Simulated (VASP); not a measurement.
# MnO2 (P4_2/mnm) in VASP: single point with r2SCAN

Aim: the single point of MnO2 with r2SCAN.

Program: VASP 6.6.1. These are calculated values, not measurements. Logs are shortened: lines on timing, memory, paths and dates and some standing lists are left out, and cuts for length are marked.

## 1. The cell of the first run

The structure is tetragonal, space group P4_2/mnm (No. 136). The conventional cell has a = 4.448 Å, b = 4.448 Å, c = 2.889 Å, α = 90.00°, β = 90.00°, γ = 90.00°. Mn (site symmetry mmm) has 6 O at 1.89 to 1.92 Å within 2.5 Å. O (site symmetry m2m) has 3 Mn at 1.89 to 1.92 Å and 1 O at 2.44 Å within 2.5 Å.

## 2. Single point, r2SCAN, collinear spin, antiferromagnetic start (9.53 Å³/atom)

File POSCAR:

```
MnO2
1.0
    4.4483408303      0.0000000185      0.0000000000
    0.0000000185      4.4483408303      0.0000000000
    0.0000000000      0.0000000000      2.8891862239
Mn O
2 4
Direct
    0.0000000000      0.0000000000      0.0000000000
    0.5000000000      0.5000000000      0.5000000000
    0.3057108500      0.3057108500      0.0000000000
    0.1942891492      0.8057108508      0.5000000000
    0.6942891500      0.6942891500      0.0000000000
    0.8057108508      0.1942891492      0.5000000000
```

File INCAR.step1:

```
SYSTEM = MnO2
PREC = Accurate
ENCUT = 520
ISMEAR = 0
SIGMA = 0.05
LREAL = .FALSE.
LASPH = .TRUE.
NELM = 150
ISPIN = 2
MAGMOM = 2.66 -2.66 0 0 0 0
LMAXMIX = 4
NBANDS = 38
GGA = PE
ALGO = Normal
EDIFF = 1E-4
LWAVE = .TRUE.
LCHARG = .FALSE.
```

File INCAR.step2:

```
SYSTEM = MnO2
PREC = Accurate
ENCUT = 520
EDIFF = 1E-7
ISMEAR = 0
SIGMA = 0.05
LREAL = .FALSE.
LASPH = .TRUE.
NELM = 150
ALGO = Normal
ISIF = 2
LWAVE = .FALSE.
LCHARG = .TRUE.
ISPIN = 2
MAGMOM = 2.66 -2.66 0 0 0 0
LORBIT = 11
LMAXMIX = 4
METAGGA = R2SCAN
LMIXTAU = .TRUE.
LELF = .TRUE.
LVHAR = .TRUE.
NBANDS = 38
ISTART = 1
```

File KPOINTS:

```
regular mesh
0
G
  6 6 10
  0 0 0
```

Potentials or basis: VASP PAW PBE potentials, release 64 (Mn_pv, O).

Run with:

```sh
cat potpaw_PBE.64/Mn_pv/POTCAR potpaw_PBE.64/O/POTCAR > POTCAR
cp INCAR.step1 INCAR
mpirun -np 1 vasp_std > vasp.out
cp INCAR.step2 INCAR
mpirun -np 1 vasp_std > vasp.out
```

OUTCAR:

```text
SYSTEM = MnO2
   PREC = Accurate
   ENCUT = 520
   EDIFF = 1E-7
   ISMEAR = 0
   LREAL = .FALSE.
   LASPH = .TRUE.
   NELM = 150
   ISIF = 2
   ISPIN = 2
   LORBIT = 11
   METAGGA = R2SCAN
   ISTART = 1

 ion  position               nearest neighbor table
   1  0.000  0.000  0.000-   4 1.89   6 1.89   4 1.89   6 1.89   5 1.92   3 1.92
   2  0.500  0.500  0.500-   3 1.89   5 1.89   3 1.89   5 1.89   4 1.92   6 1.92
   3  0.306  0.306  0.000-   2 1.89   2 1.89   1 1.92
   4  0.194  0.806  0.500-   1 1.89   1 1.89   2 1.92
   5  0.694  0.694  0.000-   2 1.89   2 1.89   1 1.92
   6  0.806  0.194  0.500-   1 1.89   1 1.89   2 1.92

  LATTYP: Found a simple tetragonal cell.
 ALAT       =     4.4483408303
 C/A-ratio  =     0.6494974945

  Lattice vectors:

 A1 = (   4.4483408303,   0.0000000185,   0.0000000000)
 A2 = (   0.0000000185,   4.4483408303,   0.0000000000)
 A3 = (   0.0000000000,   0.0000000000,   2.8891862239)

Analysis of symmetry for initial positions (statically):
=====================================================================
 Subroutine PRICEL returns:
 Original cell was already a primitive cell.

 Routine SETGRP: Setting up the symmetry group for a
 simple tetragonal supercell.

 Subroutine GETGRP returns: Found 16 space group operations
 (whereof  8 operations were pure point group operations)
 out of a pool of 16 trial point group operations.

The static configuration has the point symmetry D_2h.
 The point group associated with its full space group is D_4h.

Analysis of symmetry for dynamics (positions and initial velocities):
=====================================================================
 Subroutine PRICEL returns:
 Original cell was already a primitive cell.

 Routine SETGRP: Setting up the symmetry group for a
 simple tetragonal supercell.

 Subroutine GETGRP returns: Found 16 space group operations
 (whereof  8 operations were pure point group operations)
 out of a pool of 16 trial point group operations.

The dynamic configuration has the point symmetry D_2h.
 The point group associated with its full space group is D_4h.

Analysis of structural, dynamic, and magnetic symmetry:
=====================================================================
 Subroutine PRICEL returns:
 Original cell was already a primitive cell.

 Routine SETGRP: Setting up the symmetry group for a
 simple tetragonal supercell.

 Subroutine GETGRP returns: Found 16 space group operations
 (whereof  8 operations were pure point group operations)
 out of a pool of 16 trial point group operations.

The overall configuration has the point symmetry D_2h.
 The point group associated with its full space group is D_4h.

 Subroutine INISYM returns: Found 16 space group operations
 (whereof  8 operations are pure point group operations),
 and found     1 'primitive' translations

----------------------------------------------------------------------------------------

                                     Primitive cell

  volume of cell :      57.1705

  direct lattice vectors                    reciprocal lattice vectors
     4.448340830  0.000000019  0.000000000     0.224802918 -0.000000001  0.000000000
     0.000000019  4.448340830  0.000000000    -0.000000001  0.224802918  0.000000000
     0.000000000  0.000000000  2.889186224     0.000000000  0.000000000  0.346118222

  length of vectors
     4.448340830  4.448340830  2.889186224     0.224802918  0.224802918  0.346118222

  position of ions in fractional coordinates (direct lattice)
     0.000000000  0.000000000  0.000000000
     0.500000000  0.500000000  0.500000000
     0.305710850  0.305710850  0.000000000
     0.194289149  0.805710851  0.500000000
     0.694289150  0.694289150  0.000000000
     0.805710851  0.194289149  0.500000000

  ion indices of the primitive-cell ions
   primitive index   ion index
                 1           1
                 2           2
                 3           3
                 4           4
                 5           5
                 6           6

----------------------------------------------------------------------------------------

 KPOINTS: regular mesh

Automatic generation of k-mesh.
 Grid dimensions read from file:
 generate k-points for:    6    6   10

 Generating k-lattice:

  Cartesian coordinates                     Fractional coordinates (reciprocal lattice)
     0.037467153 -0.000000000  0.000000000     0.166666667  0.000000000  0.000000000
    -0.000000000  0.037467153  0.000000000     0.000000000  0.166666667  0.000000000
     0.000000000  0.000000000  0.034611822     0.000000000  0.000000000  0.100000000

  Length of vectors
     0.037467153  0.037467153  0.034611822

  Shift w.r.t. Gamma in fractional coordinates (k-lattice)
     0.000000000  0.000000000  0.000000000

 Subroutine IBZKPT returns following result:
 ===========================================

 Found     60 irreducible k-points:

 Following reciprocal coordinates:
            Coordinates               Weight
  0.000000  0.000000  0.000000      1.000000
  0.166667  0.000000  0.000000      4.000000
  0.333333  0.000000  0.000000      4.000000
  0.500000  0.000000  0.000000      2.000000
  0.166667  0.166667  0.000000      4.000000
  0.333333  0.166667  0.000000      8.000000
[... 16 lines left out ...]
  0.333333  0.000000  0.200000      8.000000
  0.500000  0.000000  0.200000      4.000000
 [... further k-points ...]
   k-points           NKPTS =     60   k-points in BZ     NKDIM =     60   number of bands    NBANDS=     38
   number of dos      NEDOS =    301   number of ions     NIONS =      6
   total plane-waves  NPLWV =  31104
   dimension x,y,z NGX =    36 NGY =   36 NGZ =   24
   dimension x,y,z NGXF=    72 NGYF=   72 NGZF=   48
   ions per type =               2   4
   NGX,Y,Z   is equivalent  to a cutoff of  13.45, 13.45, 13.81 a.u.
   NGXF,Y,Z  is equivalent  to a cutoff of  26.91, 26.91, 27.62 a.u.
 SYSTEM =  MnO2
   PREC   = accura    normal or accurate (medium, high low for compatibility)
   ISTART =      1    job   : 0-new  1-cont  2-samecut
   ICHARG =      0    charge: 1-file 2-atom 10-const
   ISPIN  =      2    spin polarized calculation?
   LNONCOLLINEAR =      F non collinear calculations
   LSORBIT =      F    spin-orbit coupling
   LASPH  =      T    aspherical Exc in radial PAW
   ENCUT  =  520.0 eV  38.22 Ry    6.18 a.u.   8.27  8.27  5.37*2*pi/ulx,y,z
   NELM   =    150;   NELMIN=  2; NELMDL=  0     # of ELM steps
   EDIFF  = 0.1E-06   stopping-criterion for ELM
   LREAL  =      F    real-space projection
   EDIFFG = 0.1E-05   stopping-criterion for IOM
   NSW    =      0    number of steps for IOM
   IBRION =     -1    ionic relax: 0-MD 1-quasi-New 2-CG
   NFREE  =      0    steps in history (QN), initial steepest desc. (CG)
   ISIF   =      2    stress and relaxation
   ISYM   =      2    0-nonsym 1-usesym 2-fastsym
   POTIM  = 0.5000    time-step for ionic-motion
   TEBEG  =    0.0;   TEEND  =   0.0 temperature during run
   PSTRESS=    0.0 pullay stress
   NELECT =      50.0000    total number of electrons
   NUPDOWN=      -1.0000    fix difference up-down
   EMIN   =  10.00;   EMAX   =-10.00  energy-range for DOS
   EFERMI =   0.00;   METHOD = LEGACY
   ISMEAR =     0;   SIGMA  =   0.05  broadening in eV -4-tet -1-fermi 0-gaus
   EFERMI_NEDOS =   21; number of points for ismear=-14 and -15
   IALGO  =     38    algorithm
   IMIX   =      4    mixing-type and parameters
     AMIX     =   0.40;   BMIX     =  1.00
     AMIX_MAG =   1.60;   BMIX_MAG =  1.00
  volume/ion in A,a.u.               =       9.53        64.30
  Fermi-wavevector in a.u.,A,eV,Ry     =   1.565576  2.958511 33.348283  2.451030
  Thomas-Fermi vector in A             =   2.668032
   LORBIT       =     11    0 simple, 1 ext, 2 COOP (PROOUT), +10 PAW based schemes
   METAGGA = R2SCAN    functional components
   LHFCALC =     F    Hartree Fock is set to
   AEXX    =    0.0000 exact exchange contribution
   IVDW    =     0    specifies the selected vdW correction
   LEPSILON=     F    determine dielectric tensor
   LRPA    =     F    only Hartree local field effects (RPA)
 spin polarized calculation
 Gauss-broadening in eV      SIGMA  =   0.05
  energy-cutoff  :      520.00
  volume of cell :       57.17
 maximum number of plane-waves:      1559
 NGX is ok and might be reduce to    36

 number of electron      49.9999979 magnetization      -0.0000000

 Free energy of the ion-electron system (eV)
  ---------------------------------------------------
  ext. energy  EPLUGINS =         0.00000000
  ---------------------------------------------------
  free energy    TOTEN  =       -65.46018866 eV

  energy without entropy =      -65.46018864  energy(sigma->0) =      -65.46018865

 E-fermi :   4.5915     XC(G=0): -12.6821

 val. band max:        4.4379449142   @ k =   0.5000   0.5000   0.0000
 cond. band min:       4.7451972168   @ k =   0.0000   0.0000   0.0000
 fundamental gap:      0.3072523026
 Fermi energy:         4.5914922431

 spin component 1

 k-point     1 :       0.0000    0.0000    0.0000
  band No.  band energies     occupation
      1     -48.2972      1.00000
      2     -48.2414      1.00000
      3     -48.1723      1.00000
      4     -44.3801      1.00000
      5     -44.2976      1.00000
      6     -44.2974      1.00000
[... 29 lines left out ...]
     36      19.3343      0.00000
     37      20.3606      0.00000

 k-point     2 :       0.1667    0.0000    0.0000
  band No.  band energies     occupation
      1     -48.2972      1.00000
      2     -48.2414      1.00000
      3     -48.1723      1.00000
      4     -44.3801      1.00000
      5     -44.2977      1.00000
      6     -44.2974      1.00000
[... 29 lines left out ...]
     36      19.2826      0.00000
     37      20.3343      0.00000
[... 838 lines left out ...]
     36      19.8418      0.00000
     37      20.6856      0.00000

 k-point    24 :       0.5000    0.0000    0.2000
  band No.  band energies     occupation
      1     -48.3308      1.00000
      2     -48.2360      1.00000
      3     -48.1700      1.00000
      4     -44.4224      1.00000
      5     -44.2947      1.00000
      6     -44.2901      1.00000
[... 29 lines left out ...]
     36      19.3614      0.00000
     37      21.1876      0.00000

 [... further k-points ...]

 spin component 2

 k-point     1 :       0.0000    0.0000    0.0000
  band No.  band energies     occupation
      1     -48.2972      1.00000
      2     -48.2414      1.00000
      3     -48.1723      1.00000
      4     -44.3801      1.00000
      5     -44.2976      1.00000
      6     -44.2974      1.00000
[... 29 lines left out ...]
     36      19.3343      0.00000
     37      20.3606      0.00000

 k-point     2 :       0.1667    0.0000    0.0000
  band No.  band energies     occupation
      1     -48.2972      1.00000
      2     -48.2414      1.00000
      3     -48.1723      1.00000
      4     -44.3801      1.00000
      5     -44.2977      1.00000
      6     -44.2974      1.00000
[... 29 lines left out ...]
     36      19.2826      0.00000
     37      20.3343      0.00000
[... 838 lines left out ...]
     36      19.8418      0.00000
     37      20.6856      0.00000

 k-point    24 :       0.5000    0.0000    0.2000
  band No.  band energies     occupation
      1     -48.3308      1.00000
      2     -48.2360      1.00000
      3     -48.1700      1.00000
      4     -44.4224      1.00000
      5     -44.2947      1.00000
      6     -44.2901      1.00000
[... 29 lines left out ...]
     36      19.3614      0.00000
     37      21.1876      0.00000

 [... further k-points ...]

 [bands above 37 left out]

------------------------ aborting loop because EDIFF is reached ----------------------------------------

  FORCE on cell =-STRESS in cart. coord.  units (eV):
  Direction    XX          YY          ZZ          XY          YZ          ZX
  --------------------------------------------------------------------------------------
  -------------------------------------------------------------------------------------
  Total       -3.0025863     -3.0025863     -2.8324488     -0.0000000      0.0000000      0.0000000
  in kB      -84.1461846    -84.1461846    -79.3781569     -0.0000007      0.0000000      0.0000000
  external PRESSURE =     -82.5568421 kB  Pullay stress =       0.0000000 kB

 VOLUME and BASIS-vectors are now :
 -----------------------------------------------------------------------------
  energy-cutoff  :      520.00
  volume of cell :       57.17
      direct lattice vectors                 reciprocal lattice vectors
     4.448340830  0.000000019  0.000000000     0.224802918 -0.000000001  0.000000000
     0.000000019  4.448340830  0.000000000    -0.000000001  0.224802918  0.000000000
     0.000000000  0.000000000  2.889186224     0.000000000  0.000000000  0.346118222

 POSITION                                       TOTAL-FORCE (eV/Angst)
 -----------------------------------------------------------------------------------
      0.00000      0.00000      0.00000         0.000000     -0.000000      0.000000
      2.22417      2.22417      1.44459         0.000000     -0.000000      0.000000
      1.35991      1.35991      0.00000        -0.023978     -0.023978      0.000000
      0.86426      3.58408      1.44459         0.023978     -0.023978      0.000000
      3.08843      3.08843      0.00000         0.023978      0.023978      0.000000
      3.58408      0.86426      1.44459        -0.023978      0.023978      0.000000
 -----------------------------------------------------------------------------------
    total drift:                               -0.000000      0.000000      0.000000

  FREE ENERGIE OF THE ION-ELECTRON SYSTEM (eV)
  ---------------------------------------------------
  free  energy   TOTEN  =       -65.4601886565 eV

  energy  without entropy=      -65.4601886438  energy(sigma->0) =      -65.46018865

 total charge

# of ion       s       p       d       tot
------------------------------------------
    1        0.369   6.442   4.805  11.616
    2        0.369   6.442   4.805  11.616
    3        1.572   3.480   0.000   5.052
    4        1.572   3.480   0.000   5.052
    5        1.572   3.480   0.000   5.052
    6        1.572   3.480   0.000   5.052
--------------------------------------------------
tot          7.026  26.802   9.611  43.440

 magnetization (x)

# of ion       s       p       d       tot
------------------------------------------
    1        0.011   0.023   2.707   2.741
    2       -0.011  -0.023  -2.707  -2.741
    3       -0.002  -0.045   0.000  -0.046
    4        0.002   0.045   0.000   0.046
    5       -0.002  -0.045   0.000  -0.046
    6        0.002   0.045   0.000   0.046
--------------------------------------------------
tot          0.000   0.000   0.000   0.000
```

Wall time 16 min (1 thread of Oxide Virtual Turin-like, shared host); peak memory 0.3 GiB.

Results:

* Free energy: -65.4602 eV
* Pressure: -8.3 GPa
* Largest force: 0.034 eV/Å
* Band gap on the k mesh: 0.31 eV (least direct gap 0.33 eV)
* Net moment: 0.00 μB per cell
* Site moments: Mn +2.74, -2.74; O -0.05, +0.05 (each value once) μB
* Valence electrons inside the program's atomic spheres: Mn 11.62; O 5.05

Forces in eV/Å, atoms in the order of the input:
```
Mn   0.000  0.000  0.000
Mn   0.000  0.000  0.000
O   -0.024 -0.024  0.000
O    0.024 -0.024  0.000
O    0.024  0.024  0.000
O   -0.024  0.024  0.000
```

Caveat: the cell stands under tension; the PAW data sets were made with another functional, which shifts forces and pressure a little. A k mesh can miss the band edges.
